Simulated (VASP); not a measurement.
# SnSe (I4mm) in VASP: single point with PBE

Aim: the single point of SnSe with PBE.

Everything below comes from runs of VASP 6.6.1. Logs are shortened: lines on timing, memory, paths and dates and some standing lists are left out, and cuts for length are marked.

## Step 1: The cell of the first run

It takes space group I4mm (No. 107, tetragonal). Conventional cell: a = 4.275 Å, b = 4.275 Å, c = 6.061 Å, α = 90.00°, β = 90.00°, γ = 90.00°. Sn (site symmetry 4mm) has 6 Se at 2.94 to 3.13 Å within 3.9 Å. Within 3.9 Å of Se (site symmetry 4mm) lie 6 Sn at 2.94 to 3.13 Å.

The cell was generated, and may not be a known phase.

## Step 2: Single point, PBE

INCAR reads:

```
SYSTEM = SnSe
  PREC = Accurate
  ENCUT = 520
  EDIFF = 1E-7
  ISMEAR = 0
  SIGMA = 0.1
  LREAL = .False.
  LASPH = .True.
  NELM = 60
  ALGO = Normal
  ISIF = 2
  LWAVE = .False.
  LCHARG = .False.
  GGA = PE
  NBANDS = 17
```

KPOINTS reads:

```
regular mesh
0
Gamma
  6 6 6
  0 0 0
```

POSCAR reads:

```
SnSe
1.0
   -2.1374417381      2.1374417381      3.0303346635
    2.1374417381     -2.1374417381      3.0303346635
    2.1374417381      2.1374417381     -3.0303346635
Sn Se
1 1
Direct
    0.2578476258      0.2578476258      0.0000000000
    0.7421523742      0.7421523742      0.0000000000
```

Potentials or basis: VASP PAW PBE potentials, release 64 (Sn_d, Se).

The run is started by

```bash
cat potpaw_PBE.64/Sn_d/POTCAR potpaw_PBE.64/Se/POTCAR > POTCAR
mpirun -np 1 vasp_std > vasp.out
```

OUTCAR:

```text
SYSTEM = SnSe
   PREC = Accurate
   ENCUT = 520
   EDIFF = 1E-7
   ISMEAR = 0
   LREAL = .False.
   LASPH = .True.
   NELM = 60
   ISIF = 2
   GGA = PE

 ion  position               nearest neighbor table
   1  0.258  0.258  0.000-   2 2.94   2 3.02   2 3.02   2 3.02   2 3.02   2 3.13
   2  0.742  0.742  0.000-   1 2.94   1 3.02   1 3.02   1 3.02   1 3.02   1 3.13

  LATTYP: Found a body centered tetragonal cell.
 ALAT       =     4.2748834762
 C/A-ratio  =     1.4177390707

  Lattice vectors:

 A1 = (  -2.1374417381,   2.1374417381,   3.0303346635)
 A2 = (   2.1374417381,  -2.1374417381,   3.0303346635)
 A3 = (   2.1374417381,   2.1374417381,  -3.0303346635)

Analysis of symmetry for initial positions (statically):
=====================================================================
 Subroutine PRICEL returns:
 Original cell was already a primitive cell.

 Routine SETGRP: Setting up the symmetry group for a
 body centered tetragonal supercell.

 Subroutine GETGRP returns: Found  8 space group operations
 (whereof  8 operations were pure point group operations)
 out of a pool of 16 trial point group operations.

The static configuration has the point symmetry C_4v.

Analysis of symmetry for dynamics (positions and initial velocities):
=====================================================================
 Subroutine PRICEL returns:
 Original cell was already a primitive cell.

 Routine SETGRP: Setting up the symmetry group for a
 body centered tetragonal supercell.

 Subroutine GETGRP returns: Found  8 space group operations
 (whereof  8 operations were pure point group operations)
 out of a pool of 16 trial point group operations.

The dynamic configuration has the point symmetry C_4v.

 Subroutine INISYM returns: Found  8 space group operations
 (whereof  8 operations are pure point group operations),
 and found     1 'primitive' translations

----------------------------------------------------------------------------------------

                                     Primitive cell

  volume of cell :      55.3782

  direct lattice vectors                    reciprocal lattice vectors
    -2.137441738  2.137441738  3.030334664     0.000000000  0.233924505  0.164998278
     2.137441738 -2.137441738  3.030334664     0.233924505  0.000000000  0.164998278
     2.137441738  2.137441738 -3.030334664     0.233924505  0.233924505  0.000000000

  length of vectors
     4.280215245  4.280215245  4.280215245     0.286260555  0.286260555  0.330819207

  position of ions in fractional coordinates (direct lattice)
     0.257847626  0.257847626  0.000000000
     0.742152374  0.742152374  0.000000000

  ion indices of the primitive-cell ions
   primitive index   ion index
                 1           1
                 2           2

----------------------------------------------------------------------------------------

 KPOINTS: regular mesh

Automatic generation of k-mesh.
 Grid dimensions read from file:
 generate k-points for:    6    6    6

 Generating k-lattice:

  Cartesian coordinates                     Fractional coordinates (reciprocal lattice)
     0.000000000  0.038987417  0.027499713     0.166666667  0.000000000  0.000000000
     0.038987417  0.000000000  0.027499713     0.000000000  0.166666667  0.000000000
     0.038987417  0.038987417  0.000000000     0.000000000  0.000000000  0.166666667

  Length of vectors
     0.047710093  0.047710093  0.055136535

  Shift w.r.t. Gamma in fractional coordinates (k-lattice)
     0.000000000  0.000000000  0.000000000

 Subroutine IBZKPT returns following result:
 ===========================================

 Found     30 irreducible k-points:

 Following reciprocal coordinates:
            Coordinates               Weight
  0.000000  0.000000  0.000000      1.000000
  0.166667  0.000000 -0.000000      8.000000
  0.333333  0.000000 -0.000000      8.000000
  0.500000  0.000000  0.000000      4.000000
  0.166667  0.166667 -0.000000      8.000000
  0.333333  0.166667 -0.000000     16.000000
[... 16 lines left out ...]
 -0.333333 -0.333333  0.166667      8.000000
 -0.166667 -0.333333  0.166667      8.000000
 [... further k-points ...]
   k-points           NKPTS =     30   k-points in BZ     NKDIM =     30   number of bands    NBANDS=     17
   number of dos      NEDOS =    301   number of ions     NIONS =      2
   total plane-waves  NPLWV =  32768
   dimension x,y,z NGX =    32 NGY =   32 NGZ =   32
   dimension x,y,z NGXF=    64 NGYF=   64 NGZF=   64
   ions per type =               1   1
   NGX,Y,Z   is equivalent  to a cutoff of  12.43, 12.43, 12.43 a.u.
   NGXF,Y,Z  is equivalent  to a cutoff of  24.86, 24.86, 24.86 a.u.
 SYSTEM =  SnSe
   PREC   = accura    normal or accurate (medium, high low for compatibility)
   ISTART =      0    job   : 0-new  1-cont  2-samecut
   ICHARG =      2    charge: 1-file 2-atom 10-const
   ISPIN  =      1    spin polarized calculation?
   LNONCOLLINEAR =      F non collinear calculations
   LSORBIT =      F    spin-orbit coupling
   LASPH  =      T    aspherical Exc in radial PAW
   ENCUT  =  520.0 eV  38.22 Ry    6.18 a.u.   7.96  7.96  7.96*2*pi/ulx,y,z
   NELM   =     60;   NELMIN=  2; NELMDL= -5     # of ELM steps
   EDIFF  = 0.1E-06   stopping-criterion for ELM
   LREAL  =      F    real-space projection
   EDIFFG = 0.1E-05   stopping-criterion for IOM
   NSW    =      0    number of steps for IOM
   IBRION =     -1    ionic relax: 0-MD 1-quasi-New 2-CG
   NFREE  =      0    steps in history (QN), initial steepest desc. (CG)
   ISIF   =      2    stress and relaxation
   ISYM   =      2    0-nonsym 1-usesym 2-fastsym
   POTIM  = 0.5000    time-step for ionic-motion
   TEBEG  =    0.0;   TEEND  =   0.0 temperature during run
   PSTRESS=    0.0 pullay stress
   NELECT =      20.0000    total number of electrons
   NUPDOWN=      -1.0000    fix difference up-down
   EMIN   =  10.00;   EMAX   =-10.00  energy-range for DOS
   EFERMI =   0.00;   METHOD = LEGACY
   ISMEAR =     0;   SIGMA  =   0.10  broadening in eV -4-tet -1-fermi 0-gaus
   EFERMI_NEDOS =   21; number of points for ismear=-14 and -15
   IALGO  =     38    algorithm
   IMIX   =      4    mixing-type and parameters
     AMIX     =   0.40;   BMIX     =  1.00
     AMIX_MAG =   1.60;   BMIX_MAG =  1.00
  volume/ion in A,a.u.               =      27.69       186.86
  Fermi-wavevector in a.u.,A,eV,Ry     =   1.165839  2.203116 18.492763  1.359180
  Thomas-Fermi vector in A             =   2.302359
   LORBIT       =      0    0 simple, 1 ext, 2 COOP (PROOUT), +10 PAW based schemes
   GGA     = PE    functional components
   LHFCALC =     F    Hartree Fock is set to
   AEXX    =    0.0000 exact exchange contribution
   IVDW    =     0    specifies the selected vdW correction
   LEPSILON=     F    determine dielectric tensor
   LRPA    =     F    only Hartree local field effects (RPA)
 non-spin polarized calculation
 Gauss-broadening in eV      SIGMA  =   0.10
  energy-cutoff  :      520.00
  volume of cell :       55.38
 maximum number of plane-waves:      1524
   NGX = 15   NGY = 15   NGZ = 15

 number of electron      20.0000000 magnetization

 Free energy of the ion-electron system (eV)
  ---------------------------------------------------
  ext. energy  EPLUGINS =         0.00000000
  ---------------------------------------------------
  free energy    TOTEN  =        -8.23703065 eV

  energy without entropy =       -8.23702981  energy(sigma->0) =       -8.23703023

 E-fermi :   5.6784     XC(G=0):  -9.5342

 val. band max:        5.3987506100   @ k =   0.5000   0.0000   0.0000
 cond. band min:       5.9580367901   @ k =   0.5000   0.0000   0.0000
 fundamental gap:      0.5592861801
 Fermi energy:         5.6783932660

 k-point     1 :       0.0000    0.0000    0.0000
  band No.  band energies     occupation
      1     -16.1894      2.00000
      2     -16.1883      2.00000
      3     -16.1883      2.00000
      4     -16.1869      2.00000
      5     -16.1866      2.00000
      6      -8.3704      2.00000
[... 9 lines left out ...]
     16      11.3742      0.00000
     17      13.5597      0.00000

 k-point     2 :       0.1667    0.0000   -0.0000
  band No.  band energies     occupation
      1     -16.1893      2.00000
      2     -16.1891      2.00000
      3     -16.1880      2.00000
      4     -16.1853      2.00000
      5     -16.1850      2.00000
      6      -8.1863      2.00000
[... 9 lines left out ...]
     16      11.9327      0.00000
     17      15.1755      0.00000

 k-point     3 :       0.3333    0.0000   -0.0000
  band No.  band energies     occupation
      1     -16.1928      2.00000
      2     -16.1927      2.00000
      3     -16.1869      2.00000
      4     -16.1794      2.00000
      5     -16.1790      2.00000
      6      -7.7485      2.00000
[... 9 lines left out ...]
     16      13.5297      0.00000
     17      17.1563      0.00000

 k-point     4 :       0.5000    0.0000    0.0000
  band No.  band energies     occupation
      1     -16.1946      2.00000
      2     -16.1946      2.00000
      3     -16.1863      2.00000
      4     -16.1763      2.00000
      5     -16.1760      2.00000
      6      -7.4757      2.00000
[... 9 lines left out ...]
     16      15.5895      0.00000
     17      15.6030      0.00000
[... 343 lines left out ...]
      1     -16.1982      2.00000
      2     -16.1905      2.00000
      3     -16.1860      2.00000
      4     -16.1788      2.00000
      5     -16.1754      2.00000
      6      -7.4177      2.00000
[... 9 lines left out ...]
     16      15.7697      0.00000
     17      16.1045      0.00000

 k-point    23 :      -0.3333   -0.3333    0.1667
  band No.  band energies     occupation
      1     -16.2005      2.00000
      2     -16.1889      2.00000
      3     -16.1872      2.00000
      4     -16.1775      2.00000
      5     -16.1764      2.00000
      6      -7.4472      2.00000
[... 9 lines left out ...]
     16      15.3429      0.00000
     17      15.8236      0.00000

 k-point    24 :      -0.1667   -0.3333    0.1667
  band No.  band energies     occupation
      1     -16.1963      2.00000
      2     -16.1900      2.00000
      3     -16.1872      2.00000
      4     -16.1806      2.00000
      5     -16.1782      2.00000
      6      -7.7702      2.00000
[... 9 lines left out ...]
     16      14.4122      0.00000
     17      15.9755      0.00000

 [... further k-points ...]

------------------------ aborting loop because EDIFF is reached ----------------------------------------

  FORCE on cell =-STRESS in cart. coord.  units (eV):
  Direction    XX          YY          ZZ          XY          YZ          ZX
  --------------------------------------------------------------------------------------
  -------------------------------------------------------------------------------------
  Total       -0.0019888     -0.0019888     -0.0094081      0.0000000      0.0000000      0.0000000
  in kB       -0.0575379     -0.0575379     -0.2721906      0.0000000      0.0000000      0.0000000
  external PRESSURE =      -0.1290888 kB  Pullay stress =       0.0000000 kB

 VOLUME and BASIS-vectors are now :
 -----------------------------------------------------------------------------
  energy-cutoff  :      520.00
  volume of cell :       55.38
      direct lattice vectors                 reciprocal lattice vectors
    -2.137441738  2.137441738  3.030334664     0.000000000  0.233924505  0.164998278
     2.137441738 -2.137441738  3.030334664     0.233924505  0.000000000  0.164998278
     2.137441738  2.137441738 -3.030334664     0.233924505  0.233924505  0.000000000

 POSITION                                       TOTAL-FORCE (eV/Angst)
 -----------------------------------------------------------------------------------
      0.00000      0.00000      1.56273         0.000000      0.000000     -0.001654
      0.00000      0.00000      4.49794        -0.000000     -0.000000      0.001654
 -----------------------------------------------------------------------------------
    total drift:                                0.000000      0.000000     -0.000070

  FREE ENERGIE OF THE ION-ELECTRON SYSTEM (eV)
  ---------------------------------------------------
  free  energy   TOTEN  =        -8.2370306456 eV

  energy  without entropy=       -8.2370298064  energy(sigma->0) =       -8.23703023
```

Run time: 44 s. Hardware: 1 thread of Intel Xeon 8259CL, shared host; peak memory 0.19 GiB.

What came out:

- Free energy: -8.2370 eV
- Pressure: 0.0 GPa
- Band gap on the k mesh: 0.56 eV

Caveat: semilocal functionals underestimate gaps, and a narrow one can read as zero; spin-orbit coupling is left out, which moves the levels of the heavy elements. A k mesh can miss the band edges.
